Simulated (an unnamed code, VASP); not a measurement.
# CdSe in VASP and in the unnamed code

```
Cd Se
1.0
     4.30000    0.00000    0.00000
    -2.15000    3.72391    0.00000
     0.00000    0.00000    7.02000
Cd Se
2 2
Direct
  0.66667 0.33333 0.50000
  0.33333 0.66667 0.00000
  0.66667 0.33333 0.88500
  0.33333 0.66667 0.38500
```

Alike in both runs: task single point; functional PBE; k mesh 10 × 10 × 5; occupations fermi-dirac, width 0.05 eV; no spin polarisation.

|  | VASP | unnamed code |
| --- | --- | --- |
| version | VASP 6.6.1 | unnamed code |
| potentials or method | VASP PAW PBE potentials, release 64 (Cd, Se) | unnamed-code PAW |
| plane-wave cutoff (eV) | 520 | 420 |
| valence electrons in the cell | 36 | 72 |

VASP gave:

```
gap on the k mesh at the Fermi level (eV)                     : 0.70
least direct gap on the mesh (eV)                             : 0.70
pressure (GPa)                                                : 3.3
traceless stress, the component that is largest in VASP (GPa) : -1.40
rms of the force components (eV/Å)                            : 0.168
```

Problem. Estimate the unnamed code's values.

Solution. gap on the k mesh at the Fermi level (eV): 0.70; least direct gap on the mesh (eV): 0.70; pressure (GPa): 3.0; traceless stress, the component that is largest in VASP (GPa): -1.34; rms of the force components (eV/Å): 0.162.

Atom by atom the forces differ by 0.006 eV/Å (rms over components). VASP's potentials hold 36 valence electrons a cell and the unnamed code's 72, so a difference there can come from the potentials and not from the codes.

Noted on the unnamed code's run: odd divisions of the mesh miss points on the zone boundary, where band edges often lie, so the gap on the mesh can be too wide.

How long it took:

|  | VASP | unnamed code |
| --- | --- | --- |
| wall time | not given | 3.4 s |
| run on | 1 core | 2 threads |
| processor | Intel Xeon Platinum 8259CL (Skylake/Cascade Lake) | Intel Xeon 6975P-C (Granite Rapids) |
| launch command | `mpirun -np 1 vasp_std > vasp.out` | `dft run input.yaml --threads 2 --pin off --max-ram 5120MiB --backend cpu --events-out ev --progress --plain --runs-dir out` |

Each time is that of a single run on a shared host, so it is rough. A run may also have computed things that aren't shown. The unnamed code was a development build. These times show the scale of the cost.
